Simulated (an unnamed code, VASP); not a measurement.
## ZnO in VASP and in the unnamed code

```xyz
4
Lattice="3.1871 0.0000 0.0000 -1.5936 2.7601 0.0000 0.0000 0.0000 5.1524" Properties=species:S:1:pos:R:3 pbc="T T T"
Zn    0.0000    1.8401    2.5777
Zn    1.5936    0.9200    0.0015
O     1.5936    0.9200    1.9514
O     0.0000    1.8401    4.5276
```

Alike in both runs: functional LDA; k mesh 12 × 12 × 6; occupations fermi-dirac, width 0.08 eV; no spin polarisation.

The unnamed code relaxed the structure, and its values are those at the end. VASP's run is a single point on that final structure, the one shown.

|  | VASP | unnamed code |
| --- | --- | --- |
| version | VASP 6.6.1 | unnamed code |
| potentials or method | VASP PAW LDA potentials, release 64 (Zn, O_h) | PAW with the unnamed code's default frozen-core files, scalar-relativistic |
| plane-wave cutoff (eV) | 1340 | 420 |
| valence electrons in the cell | 36 | 36 |

```csv
,VASP,unnamed code,unnamed code less VASP
pressure (GPa),1.1,0.0,-1.12
```

LDA's correlation is that of Perdew and Zunger in VASP and of Perdew and Wang (1992) in the unnamed code.

How long it took:

- unnamed code: 34 s of wall time on 1 thread of an Intel Xeon Platinum 8488C (Sapphire Rapids), started by `dft run input.yaml --threads 1 --pin off --max-ram 3072MiB --backend cpu --events-out ev --progress --plain --runs-dir out`.

Each time is that of a single run on a shared host, so it is rough. The unnamed code's time covers its whole relaxation, of 8 steps. The unnamed code was a development build.
